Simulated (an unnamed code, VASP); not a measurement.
## One calculation of TmN, two programs

```
CELL_PARAMETERS angstrom
0.00000 2.40450 2.40450
2.40450 0.00000 2.40450
2.40450 2.40450 0.00000
ATOMIC_POSITIONS crystal
Tm 0.50000 0.50000 0.50000
N 0.00000 0.00000 0.00000
```

Alike in both runs: task single point; functional LDA; k mesh 7 × 7 × 7; occupations gaussian, width 0.05 eV; no spin polarisation; Hubbard terms Tm f U = 4.0 eV, J = 0.7 eV.

```csv
,VASP,unnamed code
version,VASP 6.6.1,unnamed code
potentials or method,"VASP PAW PBE potentials, release 64 (Tm, N)","scalar-relativistic, plane waves, PAW"
plane-wave cutoff (eV),600,420
valence electrons in the cell,28,28
```

```tsv
	VASP	unnamed code	unnamed code less VASP
gap on the k mesh at the Fermi level (eV)	none	none	-
pressure (GPa)	-9.2	-9.5	-0.23
```

VASP's potentials were made for PBE, not for LDA. LDA's correlation is that of Perdew and Zunger in VASP and of Perdew and Wang (1992) in the unnamed code. The programs project onto different local orbitals, so the same U acts differently, and such runs can settle in different states. A gap of «none» marks a metal or a gap that the smearing closes. The unnamed code's warnings: filled band counts differ across k points.

Spin-orbit coupling is off throughout.

Run times:

- unnamed code: 2.3 s of wall time on 2 threads of an Arm Neoverse N1, started by `dft run input.yaml --threads 2 --pin off --max-ram 3072MiB --backend cpu --events-out ev --progress --plain --runs-dir out`.

Each time is that of a single run on a host shared with other jobs, which can slow it. A time includes anything else that the run computed. The unnamed code was a development build.
